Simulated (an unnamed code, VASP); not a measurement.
## Two plane-wave programs on GaSb3

```xyz
4
Lattice="-0.1449 3.6220 3.3565 3.4771 0.0000 3.2116 3.6220 3.6220 -0.1449" Properties=species:S:1:pos:R:3 pbc="T T T"
Ga    0.0000    0.0000    0.0000
Sb    1.7386    1.8110    1.6058
Sb    5.2157    5.4330    4.8174
Sb    3.4771    3.6220    3.2116
```

Change from the starting cell: engineering shear strain xz -0.0800, normal strain along z -0.0733.

Alike in both runs: task single point; functional LDA; k mesh 10 × 10 × 10; occupations gaussian, width 0.15 eV; no spin polarisation.

|  | VASP | unnamed code |
| --- | --- | --- |
| version | VASP 6.6.1 | unnamed code |
| potentials or method | VASP PAW LDA potentials, release 64 (Ga_d, Sb) | scalar-relativistic, plane waves, PAW |
| plane-wave cutoff (eV) | 520 | 420 |
| valence electrons in the cell | 28 | 58 |

The unnamed code gave:

```
gap on the k mesh at the Fermi level (eV)                     : none
pressure (GPa)                                                : 7.1
traceless stress, the component that is largest in VASP (GPa) : 2.24
rms of the force components (eV/Å)                            : 0.125
```

Which values does VASP return?

gap on the k mesh at the Fermi level (eV): none; pressure (GPa): 7.4; traceless stress, the component that is largest in VASP (GPa): 2.33; rms of the force components (eV/Å): 0.129.

The unnamed code warns that its potentials were made for another functional, while VASP's fit it. LDA's correlation is that of Perdew and Zunger in VASP and of Perdew and Wang (1992) in the unnamed code. Atom by atom the forces differ by 0.004 eV/Å (rms over components). A gap of «none» marks a metal or a gap that the smearing closes. VASP's potentials hold 28 valence electrons a cell and the unnamed code's 58, so a difference there can come from the potentials and not from the codes.

Spin-orbit coupling is off throughout.

How long it took:

- unnamed code: 42 s of wall time on 2 threads of an Arm Neoverse N1, started by `dft run input.yaml --threads 2 --pin off --max-ram 4096MiB --backend cpu --events-out ev --progress --plain --runs-dir out`.

Each run was timed once on a host shared with other jobs, which can slow it. A run may also have computed things that aren't shown. The unnamed code was a development build. These times show the scale of the cost.
